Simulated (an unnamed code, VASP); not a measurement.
Two plane-wave programs on TaC

```xyz
14
Lattice="3.1550 0.0000 0.0000 0.0000 4.4619 0.0000 0.0000 0.0000 24.4651" Properties=species:S:1:pos:R:3 pbc="T T T"
Ta    1.5775    2.2310    7.5000
Ta    0.0000    0.0000    9.0775
Ta    1.5775    2.2310   10.6550
Ta    0.0000    0.0000   12.2326
Ta    1.5775    2.2310   13.8101
Ta    0.0000    0.0000   15.3876
Ta    1.5775    2.2310   16.9651
C     1.5775    0.0000    7.5000
C     0.0000    2.2310    9.0775
C     1.5775    0.0000   10.6550
C     0.0000    2.2310   12.2326
C     1.5775    0.0000   13.8101
C     0.0000    2.2310   15.3876
C     1.5775    0.0000   16.9651
```

Alike in both runs: task single point; functional r2SCAN; k mesh 11 × 8 × 1; occupations gaussian, width 0.1 eV; no spin polarisation.

|  | VASP | unnamed code |
| --- | --- | --- |
| version | VASP 6.6.1 | unnamed code |
| potentials or method | VASP PAW PBE potentials, release 64 (Ta_pv, C) | scalar-relativistic, plane waves, PAW |
| plane-wave cutoff (eV) | 580 | 500 |
| valence electrons in the cell | 105 | 119 |

The unnamed code gave:

- gap on the k mesh at the Fermi level (eV): none
- rms of the force components (eV/Å): 0.769
- work function, face that differs most (eV): 3.99

Question: Estimate VASP's values.

Answer: gap on the k mesh at the Fermi level (eV): none; rms of the force components (eV/Å): 0.763; work function, face that differs most (eV): 3.99.

VASP's potentials were made for PBE, not for r2SCAN. A gap of «none» marks a metal or a gap that the smearing closes. VASP's potentials hold 105 valence electrons a cell and the unnamed code's 119, so a difference there can come from the potentials and not from the codes. The unnamed code's warnings: xc potential rough in thin density.

Spin-orbit coupling is off throughout.

Run times:

- unnamed code: 88 s of wall time on 2 threads of an Intel Xeon Platinum 8375C (Ice Lake), started by `dft run input.yaml --threads 2 --pin off --max-ram 5120MiB --backend cpu --events-out ev --progress --plain --runs-dir out`.

Each time is that of a single run on a host shared with other jobs, which can slow it. A time includes anything else that the run computed. The unnamed code was a development build. These times show the scale of the cost.
